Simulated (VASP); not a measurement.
Write the native input for VASP 6.6.1 that does the following.

```
Task                   : single point
Functional             : PBE
Potentials or basis    : VASP PAW PBE potentials, release 64 (Sc_sv, Si)
Cutoff                 : 500 eV
k mesh                 : 4 × 4 × 4
Occupations            : gaussian, width 0.1 eV
Spin                   : no spin polarisation
Dipole correction      : no
Further INCAR settings : ALGO = Normal; EDIFF = 1e-06; NBANDS = 24
```

The structure of ScSi5 lies in POSCAR:

```
ScSi5
1.0
    5.1462752122      0.0000000000      0.0000000000
    0.0000000000      5.1462752122      0.0000000000
    0.0000000000      0.0000000000      5.1354665128
Sc Si
1 5
Direct
    0.5000000000      0.5000000000      0.5000000000
    0.0000000000      0.2792574588      0.6422281102
    0.2792574588      0.0000000000      0.3577718898
    0.7207425412      0.0000000000      0.3577718898
    0.0000000000      0.7207425412      0.6422281102
    0.0000000000      0.0000000000      0.0000000000
```

The cell was generated, and may not be a known phase.

These files were run (other wordings do the same):

INCAR

```
SYSTEM = ScSi5
PREC = Accurate
ENCUT = 500
EDIFF = 1E-6
ISMEAR = 0
SIGMA = 0.1
LREAL = .FALSE.
LASPH = .TRUE.
NELM = 120
ALGO = Normal
ISIF = 2
LWAVE = .FALSE.
LCHARG = .FALSE.
GGA = PE
NBANDS = 24
GGA_COMPAT = .FALSE.
```

KPOINTS

```
Automatic mesh
0
G
  4 4 4
  0 0 0
```

Potentials or basis: VASP PAW PBE potentials, release 64 (Sc_sv, Si).

Run with:

```sh
$ cat potpaw_PBE.64/Sc_sv/POTCAR potpaw_PBE.64/Si/POTCAR > POTCAR
$ mpirun -np 1 vasp_std > vasp.out
```

Results of the run:

The pressure is 0.0 GPa, the largest force is 0.016 eV/Å and the band gap on the k mesh is zero (an odd number of electrons rules out a gap without spin polarisation).

Caveat: an odd number of electrons without spin polarisation forces a metal; a magnetic or distorted state may lie lower.

It took 87 s on 1 thread of Intel Xeon 8481C, on a shared host, peak memory 0.25 GiB.
